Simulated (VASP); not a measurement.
The system is Tc.

```
CELL_PARAMETERS angstrom
3.85000 0.00000 0.00000
0.00000 3.85000 0.00000
0.00000 0.00000 3.85000
ATOMIC_POSITIONS crystal
Tc 0.00000 0.00000 0.00000
Tc 0.00000 0.50000 0.50000
Tc 0.50000 0.00000 0.50000
Tc 0.50000 0.50000 0.00000
```

This isn't the form of Tc at room conditions, which is hcp.

- Program: VASP 6.6.1
- Task: relaxation of cell and atoms
- Functional: PBEsol
- Potentials or basis: VASP PAW PBE potentials, release 64 (Tc_pv)
- Cutoff: 500 eV
- k mesh: 5 × 5 × 5
- Occupations: methfessel-paxton, width 0.05 eV
- Spin: no spin polarisation

At the start: pressure -4.1 GPa; volume 14.27 Å³/atom.

Q: How do energy, volume and symmetry change on relaxing?

A: Over 3 steps the energy falls by 2.4 meV/atom and the volume is 14.09 Å³/atom (-1.3 %); space group Fm-3m (No. 225, to 0.1 Å) before and after.

Step by step:
| step | energy change (eV) | largest force (eV/Å) | pressure (GPa) | volume (Å³) |
| --- | --- | --- | --- | --- |
| 1 | 0.0000 | 0.0000 | -4.12 | 57.07 |
| 2 | 0.0870 | 0.0000 | 14.25 | 54.09 |
| 3 | -0.0096 | 0.0000 | -0.08 | 56.34 |

Final structure:
```
CELL_PARAMETERS angstrom
3.83367 0.00000 0.00000
0.00000 3.83367 0.00000
0.00000 0.00000 3.83367
ATOMIC_POSITIONS crystal
Tc 0.00000 0.00000 0.00000
Tc 0.00000 0.50000 0.50000
Tc 0.50000 0.00000 0.50000
Tc 0.50000 0.50000 0.00000
```

Caveat: the PAW data sets were made with another functional, which shifts forces and pressure a little.

Time and hardware: the PBEsol cell relaxation behind this (4 atoms in its input) took 47 s on one MPI rank of Intel Xeon 8481C. Command: `mpirun -np 1 vasp_std > vasp.out`. The host was shared with other jobs.
